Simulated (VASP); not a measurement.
# Ce2O (antifluorite type) (Fm-3m) in VASP: a series of runs

Runs on Ce2O (antifluorite type). Level: PBE. Tasks: single point.

Everything below comes from runs of VASP 6.6.1. Logs are shortened: lines on timing, memory, paths and dates and some standing lists are left out, and cuts for length are marked.

## Step 1: The cell of the first run

Symmetry: Fm-3m, No. 225, cubic system. Conventional cell: a = 5.953 Å, b = 5.953 Å, c = 5.953 Å, α = 90.00°, β = 90.00°, γ = 90.00°. Within 3.4 Å of Ce (site symmetry -43m) lie 4 O at 2.58 Å and 6 Ce at 2.98 Å. O (site symmetry m-3m) has 8 Ce at 2.58 Å within 3.4 Å.

## Step 2: Single point, PBE

INCAR reads:

```
ALGO = Normal
EDIFF = 1E-7
ENCUT = 520
GGA = PE
ISIF = 2
ISMEAR = -1
LASPH = T
LCHARG = F
LREAL = F
LWAVE = F
NBANDS = 22
NELM = 100
PREC = Accurate
SIGMA = 0.06122561905347299
```

KPOINTS reads:

```
k-points
0
Gamma
  11 11 11
```

POSCAR reads:

```
Ce2O
1.0
    0.0000000000      2.9763249970      2.9763249970
    2.9763249970      0.0000000000      2.9763249970
    2.9763249970      2.9763249970      0.0000000000
Ce O
2 1
Direct
    0.2500000000      0.2500000000      0.2500000000
    0.7500000000      0.7500000000      0.7500000000
    0.0000000000      0.0000000000      0.0000000000
```

Potentials or basis: VASP PAW PBE potentials, release 64 (Ce, O).

Launch:

```
$ cat potpaw_PBE.64/Ce/POTCAR potpaw_PBE.64/O/POTCAR > POTCAR
$ mpirun -np 1 vasp_std > vasp.out
```

OUTCAR:

```text
EDIFF = 1E-7
   ENCUT = 520
   GGA = PE
   ISIF = 2
   ISMEAR = -1
   LASPH = T
   LREAL = F
   NELM = 100
   PREC = Accurate

 ion  position               nearest neighbor table
   1  0.250  0.250  0.250-   2 2.98   2 2.98   2 2.98   2 2.98   2 2.98   2 2.98
   2  0.750  0.750  0.750-   1 2.98   1 2.98   1 2.98   1 2.98   1 2.98   1 2.98
   3  0.000  0.000  0.000-

  LATTYP: Found a face centered cubic cell.
 ALAT       =     5.9526499940

  Lattice vectors:

 A1 = (   0.0000000000,   2.9763249970,   2.9763249970)
 A2 = (   2.9763249970,   0.0000000000,   2.9763249970)
 A3 = (   2.9763249970,   2.9763249970,   0.0000000000)

Analysis of symmetry for initial positions (statically):
=====================================================================
 Subroutine PRICEL returns:
 Original cell was already a primitive cell.

 Routine SETGRP: Setting up the symmetry group for a
 face centered cubic supercell.

 Subroutine GETGRP returns: Found 48 space group operations
 (whereof 48 operations were pure point group operations)
 out of a pool of 48 trial point group operations.

The static configuration has the point symmetry O_h .

Analysis of symmetry for dynamics (positions and initial velocities):
=====================================================================
 Subroutine PRICEL returns:
 Original cell was already a primitive cell.

 Routine SETGRP: Setting up the symmetry group for a
 face centered cubic supercell.

 Subroutine GETGRP returns: Found 48 space group operations
 (whereof 48 operations were pure point group operations)
 out of a pool of 48 trial point group operations.

The dynamic configuration has the point symmetry O_h .

 Subroutine INISYM returns: Found 48 space group operations
 (whereof 48 operations are pure point group operations),
 and found     1 'primitive' translations

----------------------------------------------------------------------------------------

                                     Primitive cell

  volume of cell :      52.7316

  direct lattice vectors                    reciprocal lattice vectors
     0.000000000  2.976324997  2.976324997    -0.167992407  0.167992407  0.167992407
     2.976324997  0.000000000  2.976324997     0.167992407 -0.167992407  0.167992407
[... 80 lines left out ...]
   ICHARG =      2    charge: 1-file 2-atom 10-const
   ISPIN  =      1    spin polarized calculation?
   LNONCOLLINEAR =      F non collinear calculations
   LSORBIT =      F    spin-orbit coupling
   LASPH  =      T    aspherical Exc in radial PAW
   ENCUT  =  520.0 eV  38.22 Ry    6.18 a.u.   7.83  7.83  7.83*2*pi/ulx,y,z
   NELM   =    100;   NELMIN=  2; NELMDL= -5     # of ELM steps
   EDIFF  = 0.1E-06   stopping-criterion for ELM
   LREAL  =      F    real-space projection
   EDIFFG = 0.1E-05   stopping-criterion for IOM
   NSW    =      0    number of steps for IOM
   IBRION =     -1    ionic relax: 0-MD 1-quasi-New 2-CG
   NFREE  =      0    steps in history (QN), initial steepest desc. (CG)
   ISIF   =      2    stress and relaxation
   ISYM   =      2    0-nonsym 1-usesym 2-fastsym
   POTIM  = 0.5000    time-step for ionic-motion
   TEBEG  =    0.0;   TEEND  =   0.0 temperature during run
   PSTRESS=    0.0 pullay stress
   NELECT =      30.0000    total number of electrons
   NUPDOWN=      -1.0000    fix difference up-down
   EMIN   =  10.00;   EMAX   =-10.00  energy-range for DOS
   EFERMI =   0.00;   METHOD = LEGACY
   ISMEAR =    -1;   SIGMA  =   0.06  broadening in eV -4-tet -1-fermi 0-gaus
   EFERMI_NEDOS =   21; number of points for ismear=-14 and -15
   IALGO  =     38    algorithm
   IMIX   =      4    mixing-type and parameters
     AMIX     =   0.40;   BMIX     =  1.00
     AMIX_MAG =   1.60;   BMIX_MAG =  1.00
  volume/ion in A,a.u.               =      17.58       118.62
  Fermi-wavevector in a.u.,A,eV,Ry     =   1.356516  2.563443 25.036563  1.840135
  Thomas-Fermi vector in A             =   2.483512
   LORBIT       =      0    0 simple, 1 ext, 2 COOP (PROOUT), +10 PAW based schemes
   GGA     = PE    functional components
   LHFCALC =     F    Hartree Fock is set to
   AEXX    =    0.0000 exact exchange contribution
   IVDW    =     0    specifies the selected vdW correction
   LEPSILON=     F    determine dielectric tensor
   LRPA    =     F    only Hartree local field effects (RPA)
 non-spin polarized calculation
  energy-cutoff  :      520.00
  volume of cell :       52.73
 maximum number of plane-waves:      1433
   NGX = 15   NGY = 15   NGZ = 15

 number of electron      30.0000000 magnetization

 Free energy of the ion-electron system (eV)
  ---------------------------------------------------
  ext. energy  EPLUGINS =         0.00000000
  ---------------------------------------------------
  free energy    TOTEN  =       -20.43809241 eV

  energy without entropy =      -20.34650407  energy(sigma->0) =      -20.39229824

 E-fermi :  10.8803     XC(G=0): -11.9756

 val. band max:       10.8668626202   @ k =  -0.3636   0.3636   0.0000
 cond. band min:      10.8858759434   @ k =   0.3636   0.0000   0.0000
 fundamental gap:      0.0190133233
 Fermi energy:        10.8802924822

 k-point     1 :       0.0000    0.0000    0.0000
  band No.  band energies     occupation
      1     -24.5780      2.00000
      2     -22.8692      2.00000
      3      -8.7675      2.00000
      4      -7.7920      2.00000
      5      -7.7920      2.00000
      6      -7.7920      2.00000
[... 589 lines left out ...]
     21      11.5353      0.00005
     22      11.5678      0.00003

 [... further k-points ...]

------------------------ aborting loop because EDIFF is reached ----------------------------------------

  FORCE on cell =-STRESS in cart. coord.  units (eV):
  Direction    XX          YY          ZZ          XY          YZ          ZX
  --------------------------------------------------------------------------------------
  -------------------------------------------------------------------------------------
  Total        2.1062790      2.1062790      2.1062790      0.0000000     -0.0000000     -0.0000000
  in kB       63.9963818     63.9963818     63.9963818      0.0000000     -0.0000000     -0.0000000
  external PRESSURE =      63.9963818 kB  Pullay stress =       0.0000000 kB

 VOLUME and BASIS-vectors are now :
 -----------------------------------------------------------------------------
  energy-cutoff  :      520.00
  volume of cell :       52.73
      direct lattice vectors                 reciprocal lattice vectors
     0.000000000  2.976324997  2.976324997    -0.167992407  0.167992407  0.167992407
     2.976324997  0.000000000  2.976324997     0.167992407 -0.167992407  0.167992407
     2.976324997  2.976324997  0.000000000     0.167992407  0.167992407 -0.167992407

 POSITION                                       TOTAL-FORCE (eV/Angst)
 -----------------------------------------------------------------------------------
      1.48816      1.48816      1.48816        -0.000000     -0.000000     -0.000000
      4.46449      4.46449      4.46449         0.000000      0.000000      0.000000
      0.00000      0.00000      0.00000         0.000000      0.000000      0.000000
 -----------------------------------------------------------------------------------
    total drift:                                0.000000     -0.000000      0.000000

  FREE ENERGIE OF THE ION-ELECTRON SYSTEM (eV)
  ---------------------------------------------------
  free  energy   TOTEN  =       -20.4380924103 eV

  energy  without entropy=      -20.3465040688  energy(sigma->0) =      -20.39229824
```

Run time: 2.6 min. Hardware: 1 thread of AMD EPYC 7R43 (Zen 3), shared host; peak memory 0.19 GiB.

What came out:

```
Free energy            : -20.4381 eV
Pressure               : 6.4 GPa
Band gap on the k mesh : zero (bands 15 and 16 overlap by 0.07 eV)
```

Levels at points of the mesh, in eV from the Fermi level:
```csv
k point,band 13,band 14,band 15,band 16,band 17,band 18
"(0.00, 0.00, 0.00)",-2.25,-2.25,-1.55,0.52,0.52,0.52
```

Caveat: the cell stands under pressure; spin-orbit coupling is left out, which moves the levels of the heavy elements; the run has no spin polarisation; semilocal functionals describe open f shells poorly, which spoils levels, moments and volumes.

## Step 3: Single point, PBE

This run uses another cell than the first one, of 17.95 Å³/atom.

INCAR reads:

```
PREC = Accurate
ENCUT = 520
EDIFF = 1E-6
ISMEAR = -1
SIGMA = 0.06122561905347299
LREAL = F
LASPH = T
NELM = 60
ALGO = Normal
ISIF = 2
LWAVE = F
LCHARG = F
GGA = PE
NBANDS = 22
```

KPOINTS reads:

```
regular mesh
0
Gamma
  11 11 11
```

POSCAR reads:

```
Ce2O
1.0
    0.0000000000      2.9972857228      2.9972857228
    2.9972857228      0.0000000000      2.9972857228
    2.9972857228      2.9972857228      0.0000000000
Ce O
2 1
Direct
    0.2500000000      0.2500000000      0.2500000000
    0.7500000000      0.7500000000      0.7500000000
    0.0000000000      0.0000000000      0.0000000000
```

Potentials or basis: VASP PAW PBE potentials, release 64 (Ce, O).

Launch:

```
$ cat potpaw_PBE.64/Ce/POTCAR potpaw_PBE.64/O/POTCAR > POTCAR
$ mpirun -np 1 vasp_std > vasp.out
```

OUTCAR:

```text
PREC = Accurate
   ENCUT = 520
   EDIFF = 1E-6
   ISMEAR = -1
   LREAL = F
   LASPH = T
   NELM = 60
   ISIF = 2
   GGA = PE

 ion  position               nearest neighbor table
   1  0.250  0.250  0.250-   2 3.00   2 3.00   2 3.00   2 3.00   2 3.00   2 3.00
   2  0.750  0.750  0.750-   1 3.00   1 3.00   1 3.00   1 3.00   1 3.00   1 3.00
   3  0.000  0.000  0.000-

  LATTYP: Found a face centered cubic cell.
 ALAT       =     5.9945714456

[... 791 lines left out ...]

  FORCE on cell =-STRESS in cart. coord.  units (eV):
  Direction    XX          YY          ZZ          XY          YZ          ZX
  --------------------------------------------------------------------------------------
  -------------------------------------------------------------------------------------
  Total        1.3152420      1.3152420      1.3152420      0.0000000      0.0000000      0.0000000
  in kB       39.1292761     39.1292761     39.1292761      0.0000000      0.0000000      0.0000000
  external PRESSURE =      39.1292761 kB  Pullay stress =       0.0000000 kB

 VOLUME and BASIS-vectors are now :
 -----------------------------------------------------------------------------
  energy-cutoff  :      520.00
  volume of cell :       53.85
      direct lattice vectors                 reciprocal lattice vectors
     0.000000000  2.997285723  2.997285723    -0.166817596  0.166817596  0.166817596
     2.997285723  0.000000000  2.997285723     0.166817596 -0.166817596  0.166817596
     2.997285723  2.997285723  0.000000000     0.166817596  0.166817596 -0.166817596

 POSITION                                       TOTAL-FORCE (eV/Angst)
 -----------------------------------------------------------------------------------
      1.49864      1.49864      1.49864        -0.000000     -0.000000     -0.000000
      4.49593      4.49593      4.49593         0.000000      0.000000      0.000000
      0.00000      0.00000      0.00000        -0.000000      0.000000     -0.000000
 -----------------------------------------------------------------------------------
    total drift:                                0.000000     -0.000000      0.000000

  FREE ENERGIE OF THE ION-ELECTRON SYSTEM (eV)
  ---------------------------------------------------
  free  energy   TOTEN  =       -20.4761450359 eV

  energy  without entropy=      -20.3791482193  energy(sigma->0) =      -20.42764663
```

OSZICAR:

```text
N       E                     dE             d eps       ncg     rms          rms(c)
DAV:   1     0.301601656187E+03    0.30160E+03   -0.12230E+04  2472   0.178E+03
DAV:   2     0.183374684188E+02   -0.28326E+03   -0.27304E+03  3760   0.318E+02
DAV:   3    -0.194990546945E+02   -0.37837E+02   -0.36985E+02  3288   0.140E+02
[... 12 lines left out ...]
DAV:  16    -0.204761802745E+02    0.42941E-04   -0.67928E-04  3820   0.178E-01    0.910E-02
DAV:  17    -0.204761496899E+02    0.30585E-04   -0.19148E-04  4088   0.747E-02    0.401E-02
DAV:  18    -0.204761511980E+02   -0.15081E-05   -0.23835E-05  4148   0.353E-02    0.269E-02
DAV:  19    -0.204761446505E+02    0.65475E-05   -0.60228E-05  3552   0.383E-02    0.744E-03
DAV:  20    -0.204761450359E+02   -0.38540E-06   -0.52893E-06  3692   0.169E-02
   1 F= -.20476145E+02 E0= -.20427647E+02  d E =-.969968E-01
```

Wall time 96 s (1 thread of AMD EPYC 7R43 (Zen 3), shared host); peak memory 0.19 GiB.

What came out:

```
Free energy            : -20.4761 eV
Pressure               : 3.9 GPa
Band gap on the k mesh : zero (bands 15 and 16 overlap by 0.08 eV)
```

Levels at points of the mesh, in eV from the Fermi level:
| k point | band 12 | band 13 | band 14 | band 15 | band 16 | band 17 | band 18 | band 19 |
| --- | --- | --- | --- | --- | --- | --- | --- | --- |
| (0.00, 0.00, 0.00) | -6.61 | -2.18 | -2.18 | -1.58 | 0.50 | 0.50 | 0.50 | 0.55 |

Caveat: the cell stands under pressure; spin-orbit coupling is left out, which moves the levels of the heavy elements; the run has no spin polarisation; semilocal functionals describe open f shells poorly, which spoils levels, moments and volumes.
